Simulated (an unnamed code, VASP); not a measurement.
# Two plane-wave programs on Ga3As2P

The input POSCAR:

```
Ga3As2P
1.0
    3.9572755277      0.0000000000      0.0000000000
   -1.9786377639      3.4271011368      0.0000000000
    0.0000000000      0.0000000000      9.6817786341
P As Ga
1 2 3
Direct
    0.0000000000      0.0000000000      0.0001135364
    0.3333333333      0.6666666667      0.3303854677
    0.6666666667      0.3333333333      0.6694581247
    0.3333333333      0.6666666667      0.0770846615
    0.6666666667      0.3333333333      0.4167669734
    0.0000000000      0.0000000000      0.7561912363
```

Contents of INCAR.step1:

```
SYSTEM = Ga3As2P
ALGO = Normal
EDIFF = 1E-5
ENCUT = 520
GGA = PE
ISIF = 2
ISMEAR = 0
KPAR = 4
LASPH = .TRUE.
LCHARG = .FALSE.
LREAL = .FALSE.
LWAVE = .TRUE.
NBANDS = 36
NELM = 60
PREC = Accurate
SIGMA = 0.01
```

Contents of INCAR.step2:

```
SYSTEM = Ga3As2P
AEXX = 0.25
ALGO = Normal
EDIFF = 1E-6
ENCUT = 520
GGA = PE
ISIF = 2
ISMEAR = 0
ISTART = 1
KPAR = 4
LASPH = .TRUE.
LCHARG = .FALSE.
LHFCALC = .TRUE.
LREAL = .FALSE.
LWAVE = .FALSE.
NBANDS = 36
NELM = 60
PREC = Accurate
PRECFOCK = Fast
SIGMA = 0.01
```

Contents of KPOINTS:

```
k-points
0
G
  6 6 2
  0 0 0
```

Input for the unnamed code:

```yaml
crystal:
  lattice:
    - [3.9572755277, 0.0, 0.0]
    - [-1.9786377639, 3.4271011368, 0.0]
    - [0.0, 0.0, 9.6817786341]
  atoms:
    - { symbol: P, position: [0.0, 0.0, 0.0001135364] }
    - { symbol: As, position: [0.3333333333, 0.6666666667, 0.3303854677] }
    - { symbol: As, position: [0.6666666667, 0.3333333333, 0.6694581247] }
    - { symbol: Ga, position: [0.3333333333, 0.6666666667, 0.0770846615] }
    - { symbol: Ga, position: [0.6666666667, 0.3333333333, 0.4167669734] }
    - { symbol: Ga, position: [0.0, 0.0, 0.7561912363] }
kpoints:
  mp_grid: { grid: [6, 6, 2] }
  band_path:
    path:
      - [0.0, 0.0, 0.0]
      - [0.5, 0.0, 0.0]
      - [0.3333333333, 0.3333333333, 0.0]
      - [0.0, 0.0, 0.5]
      - [0.5, 0.0, 0.5]
      - [0.3333333333, 0.3333333333, 0.5]
    npoints: 1
hamiltonian:
  xc: pbe0
scf:
  occupations: { method: fixed }
  n_extra_bands: 5
output:
  forces: true
  stress: true
  eigenvalues: true
  write_density: true
  write_potential: true
  elf: true
  volumetric_format: npy
```

Alike in both runs: task single point; functional PBE0; k mesh 6 × 6 × 2; no spin polarisation.

|  | VASP | unnamed code |
| --- | --- | --- |
| version | VASP 6.6.1 | unnamed code |
| potentials or method | VASP PAW PBE potentials, release 64 (P, As, Ga_d) | plane waves, PAW |
| plane-wave cutoff (eV) | 520 | 420 |
| occupations | gaussian, width 0.01 eV | fixed |
| valence electrons in the cell | 54 | 74 |

The unnamed code gave:

```
gap on the k mesh at the Fermi level (eV) : 2.31
pressure (GPa)                            : 0.4
rms of the force components (eV/Å)        : 0.004
```

Question: Which values does VASP return?

Answer: gap on the k mesh at the Fermi level (eV): 2.34; pressure (GPa): 0.2; rms of the force components (eV/Å): 0.003.

Atom by atom the forces differ by 0.001 eV/Å (rms over components). VASP's potentials hold 54 valence electrons a cell and the unnamed code's 74, so a difference there can come from the potentials and not from the codes. The unnamed code's warnings: stress exchange threshold loose, stress scf threshold loose.

Time and hardware:

- unnamed code: 127 s of wall time on 4 threads of an Arm Neoverse V1, started by `dft run input.yaml --threads 4 --pin off --max-ram 6451MiB --backend cpu --events-out ev --progress --plain --runs-dir out`.

Each run was timed once on a shared host, so it is rough. A run may also have computed things that aren't shown. The unnamed code was a development build. These times show the scale of the cost.
